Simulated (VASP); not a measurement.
# Ac2TeO2 (P-3m1) in VASP: further runs, part 2 of 2

VASP 6.6.1. The steps go on from the part before.

## 3. Single point, PBEsol (24.30 Å³/atom)

This run uses another cell than the first one, of 24.30 Å³/atom.

File INCAR:

```
PREC = Accurate
ENCUT = 600
EDIFF = 1E-6
ISMEAR = 0
SIGMA = 0.05
LREAL = False
LASPH = True
NELM = 200
ALGO = Normal
ISIF = 2
LWAVE = False
LCHARG = False
GGA = PS
NBANDS = 28
GGA_COMPAT = False
LMAXMIX = 6
```

File KPOINTS:

```
regular mesh
0
Gamma
  6 6 4
```

File POSCAR:

```
Ac2TeO2
1.0
    4.2516603285      0.0000000000      0.0000000000
   -2.1258301642      3.6820458527      0.0000000000
    0.0000000000      0.0000000000      7.7627079566
Ac O Te
2 2 1
Direct
    0.3333333333      0.6666666667      0.2994104085
    0.6666666667      0.3333333333      0.7005895915
    0.3333333333      0.6666666667      0.6172229442
    0.6666666667      0.3333333333      0.3827770558
    0.0000000000      0.0000000000      0.0000000000
```

Potentials or basis: VASP PAW PBE potentials, release 64 (Ac, O, Te).

Command:

```sh
> cat potpaw_PBE.64/Ac/POTCAR potpaw_PBE.64/O/POTCAR potpaw_PBE.64/Te/POTCAR > POTCAR
> mpirun -np 1 vasp_std > vasp.out
```

OUTCAR:

```text
PREC = Accurate
   ENCUT = 600
   EDIFF = 1E-6
   ISMEAR = 0
   LREAL = False
   LASPH = True
   NELM = 200
   ISIF = 2
   GGA = PS

 ion  position               nearest neighbor table
   1  0.333  0.667  0.299-   3 2.47   4 2.54   4 2.54   4 2.54   5 3.38   5 3.38   5 3.38
   2  0.667  0.333  0.701-   4 2.47   3 2.54   3 2.54   3 2.54   5 3.38   5 3.38   5 3.38
   3  0.333  0.667  0.617-   1 2.47   2 2.54   2 2.54   2 2.54
   4  0.667  0.333  0.383-   2 2.47   1 2.54   1 2.54   1 2.54
   5  0.000  0.000  0.000-   1 3.38   2 3.38   1 3.38   2 3.38   2 3.38   1 3.38

  LATTYP: Found a hexagonal cell.
 ALAT       =     4.2516603285
 C/A-ratio  =     1.8258062396

  Lattice vectors:

 A1 = (   4.2516603285,   0.0000000000,   0.0000000000)
 A2 = (  -2.1258301642,   3.6820458527,   0.0000000000)
 A3 = (   0.0000000000,   0.0000000000,   7.7627079566)

Analysis of symmetry for initial positions (statically):
=====================================================================
 Subroutine PRICEL returns:
 Original cell was already a primitive cell.

 Routine SETGRP: Setting up the symmetry group for a
 hexagonal supercell.

 Subroutine GETGRP returns: Found 12 space group operations
 (whereof 12 operations were pure point group operations)
 out of a pool of 24 trial point group operations.

The static configuration has the point symmetry D_3d.

Analysis of symmetry for dynamics (positions and initial velocities):
=====================================================================
 Subroutine PRICEL returns:
 Original cell was already a primitive cell.

 Routine SETGRP: Setting up the symmetry group for a
 hexagonal supercell.

 Subroutine GETGRP returns: Found 12 space group operations
 (whereof 12 operations were pure point group operations)
 out of a pool of 24 trial point group operations.

The dynamic configuration has the point symmetry D_3d.
[... 117 lines left out ...]
   EMIN   =  10.00;   EMAX   =-10.00  energy-range for DOS
[... 5 lines left out ...]
     AMIX     =   0.40;   BMIX     =  1.00
     AMIX_MAG =   1.60;   BMIX_MAG =  1.00
  volume/ion in A,a.u.               =      24.30       164.02
  Fermi-wavevector in a.u.,A,eV,Ry     =   1.130337  2.136027 17.383634  1.277661
  Thomas-Fermi vector in A             =   2.267033
   LORBIT       =      0    0 simple, 1 ext, 2 COOP (PROOUT), +10 PAW based schemes
   GGA     = PS    functional components
   LHFCALC =     F    Hartree Fock is set to
   AEXX    =    0.0000 exact exchange contribution
   IVDW    =     0    specifies the selected vdW correction
   LEPSILON=     F    determine dielectric tensor
   LRPA    =     F    only Hartree local field effects (RPA)
 non-spin polarized calculation
 Gauss-broadening in eV      SIGMA  =   0.05
  energy-cutoff  :      600.00
  volume of cell :      121.52
 maximum number of plane-waves:      4117
 NGX is ok and might be reduce to    36
   NGX = 17   NGY = 17   NGZ = 31

 number of electron      40.0000000 magnetization

 Free energy of the ion-electron system (eV)
  ---------------------------------------------------
  ext. energy  EPLUGINS =         0.00000000
  ---------------------------------------------------
  free energy    TOTEN  =       -37.43136596 eV

  energy without entropy =      -37.43136596  energy(sigma->0) =      -37.43136596

 E-fermi :   6.1368     XC(G=0): -10.0477

 val. band max:        5.8544378692   @ k =   0.0000   0.0000   0.5000
 cond. band min:       6.9200208216   @ k =   0.0000   0.0000   0.0000
 fundamental gap:      1.0655829524
 Fermi energy:         6.1367713488

 k-point     1 :       0.0000    0.0000    0.0000
  band No.  band energies     occupation
      1     -28.1023      2.00000
      2     -28.0214      2.00000
      3     -12.1978      2.00000
      4     -11.4460      2.00000
      5      -7.8613      2.00000
      6      -7.8613      2.00000
[... 733 lines left out ...]
     27      11.3600      0.00000
     28      11.8395      0.00000

------------------------ aborting loop because EDIFF is reached ----------------------------------------

  FORCE on cell =-STRESS in cart. coord.  units (eV):
  Direction    XX          YY          ZZ          XY          YZ          ZX
  --------------------------------------------------------------------------------------
  -------------------------------------------------------------------------------------
  Total       -0.2654663     -0.2654663     -0.2446149     -0.0000000      0.0000000      0.0000000
  in kB       -3.4999271     -3.4999271     -3.2250206     -0.0000000      0.0000000      0.0000000
  external PRESSURE =      -3.4082916 kB  Pullay stress =       0.0000000 kB

 VOLUME and BASIS-vectors are now :
 -----------------------------------------------------------------------------
  energy-cutoff  :      600.00
  volume of cell :      121.52
      direct lattice vectors                 reciprocal lattice vectors
     4.251660328  0.000000000  0.000000000     0.235202232  0.135794072  0.000000000
    -2.125830164  3.682045853  0.000000000     0.000000000  0.271588144  0.000000000
     0.000000000  0.000000000  7.762707957     0.000000000  0.000000000  0.128821026

 POSITION                                       TOTAL-FORCE (eV/Angst)
 -----------------------------------------------------------------------------------
     -0.00000      2.45470      2.32424         0.000000     -0.000000     -0.000548
      2.12583      1.22735      5.43847        -0.000000      0.000000      0.000548
     -0.00000      2.45470      4.79132         0.000000      0.000000      0.002517
      2.12583      1.22735      2.97139         0.000000     -0.000000     -0.002517
      0.00000      0.00000      0.00000         0.000000     -0.000000      0.000000
 -----------------------------------------------------------------------------------
    total drift:                               -0.000000     -0.000000     -0.000000

  FREE ENERGIE OF THE ION-ELECTRON SYSTEM (eV)
  ---------------------------------------------------
  free  energy   TOTEN  =       -37.4313659628 eV

  energy  without entropy=      -37.4313659628  energy(sigma->0) =      -37.43136596
```

OSZICAR:

```text
N       E                     dE             d eps       ncg     rms          rms(c)
DAV:   1     0.510565231188E+03    0.51057E+03   -0.17358E+04  1344   0.145E+03
DAV:   2     0.652432941817E+02   -0.44532E+03   -0.43566E+03  1536   0.386E+02
DAV:   3    -0.340641953567E+02   -0.99307E+02   -0.97346E+02  2104   0.164E+02
DAV:   4    -0.418434105964E+02   -0.77792E+01   -0.77559E+01  2224   0.481E+01
DAV:   5    -0.421218089604E+02   -0.27840E+00   -0.27810E+00  2264   0.823E+00    0.271E+01
DAV:   6    -0.374670873040E+02    0.46547E+01   -0.25935E+01  1592   0.264E+01    0.204E+01
DAV:   7    -0.374831273810E+02   -0.16040E-01   -0.37983E+00  2000   0.118E+01    0.109E+01
DAV:   8    -0.374640481025E+02    0.19079E-01   -0.71830E-01  1728   0.488E+00    0.152E+00
DAV:   9    -0.374279426479E+02    0.36105E-01   -0.21117E-01  1776   0.266E+00    0.403E-01
DAV:  10    -0.374310304918E+02   -0.30878E-02   -0.24264E-02  1840   0.974E-01    0.208E-01
DAV:  11    -0.374313123297E+02   -0.28184E-03   -0.35431E-03  2408   0.322E-01    0.101E-01
DAV:  12    -0.374313509346E+02   -0.38605E-04   -0.40560E-04  1632   0.132E-01    0.544E-02
DAV:  13    -0.374313717654E+02   -0.20831E-04   -0.32245E-04  2208   0.920E-02    0.210E-02
DAV:  14    -0.374313654970E+02    0.62685E-05   -0.66848E-05  1952   0.474E-02    0.111E-02
DAV:  15    -0.374313659628E+02   -0.46589E-06   -0.94135E-06  1912   0.180E-02
   1 F= -.37431366E+02 E0= -.37431366E+02  d E =-.556721E-17
```

Run time: 2.5 min. Hardware: 1 thread of Intel Xeon 6975P-C (Granite Rapids), shared host; peak memory 0.35 GiB.

Results:

```
Free energy            : -37.4314 eV
Pressure               : -0.3 GPa
Band gap on the k mesh : 1.07 eV (least direct gap 1.17 eV)
```

Forces in eV/Å, atoms in the order of the input:
```
Ac   0.000  0.000 -0.001
Ac   0.000  0.000  0.001
O    0.000  0.000  0.003
O    0.000  0.000 -0.003
Te   0.000  0.000  0.000
```

Levels at points of the mesh, in eV from the valence-band top:
| k point | band 16 | band 17 | band 18 | band 19 | band 20 | band 21 | band 22 | band 23 | band 24 | band 25 |
| --- | --- | --- | --- | --- | --- | --- | --- | --- | --- | --- |
| (0.00, 0.00, 0.00) | -3.54 | -3.38 | -1.22 | -0.11 | -0.11 | 1.07 | 3.62 | 3.65 | 3.65 | 4.22 |
| (0.50, 0.00, 0.00) | -2.54 | -2.44 | -2.44 | -1.63 | -0.71 | 1.82 | 3.43 | 4.11 | 4.19 | 4.72 |
| (0.00, 0.00, 0.50) | -3.40 | -2.63 | -2.45 | 0.00 | 0.00 | 1.96 | 2.60 | 4.05 | 4.05 | 4.40 |
| (0.50, 0.00, 0.50) | -2.79 | -2.47 | -2.01 | -1.53 | -0.81 | 2.42 | 2.44 | 4.16 | 4.35 | 4.71 |

Caveat: the PAW data sets were made with another functional, which shifts forces and pressure a little; spin-orbit coupling is left out, which moves the levels of the heavy elements. A k mesh can miss the band edges.
